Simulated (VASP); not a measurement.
Cr: single point with PBE

The system is Cr.

```xyz
1
Lattice="-0.0174 1.8156 1.8107 1.8310 -0.0170 1.8103 1.8559 1.8401 -0.0419" Properties=species:S:1:pos:R:3 pbc="T T T"
Cr    0.0000    0.0000    0.0000
```

```json
{
  "Program": "VASP 6.6.1",
  "Task": "single point",
  "Functional": "PBE",
  "Potentials or basis": "VASP PAW PBE potentials, release 64 (Cr_pv)",
  "Cutoff": "520 eV",
  "k mesh": "10 × 10 × 10",
  "Occupations": "fermi-dirac, width 0.05 eV",
  "Spin": "collinear spin, ferromagnetic start",
  "Starting moments": "[3.8] μB",
  "Fixed moment": "3.8 μB",
  "Dipole correction": "no",
  "Further INCAR settings": "ALGO = Normal; EDIFF = 1e-07; NBANDS = 16"
}
```

| Quantity | Value |
| --- | --- |
| Pressure | 61.4 GPa |
| Net moment | 3.80 μB per cell |
| Site moments | Cr +3.48 μB |
| Valence electrons inside the program's atomic spheres | Cr 10.99 |

Stress tensor (GPa, compression positive):
```
60.55 -0.68  3.37
-0.68 61.47  3.55
 3.37  3.55 62.05
```

Wall time 78 s on 1 thread of Intel(R) Xeon(R) 6975P-C (Granite Rapids), with other jobs on the host, peak memory 0.25 GiB.

Caveat: the cell stands under pressure; the total moment is fixed, so each spin has its own Fermi level and the state may be an excited one.
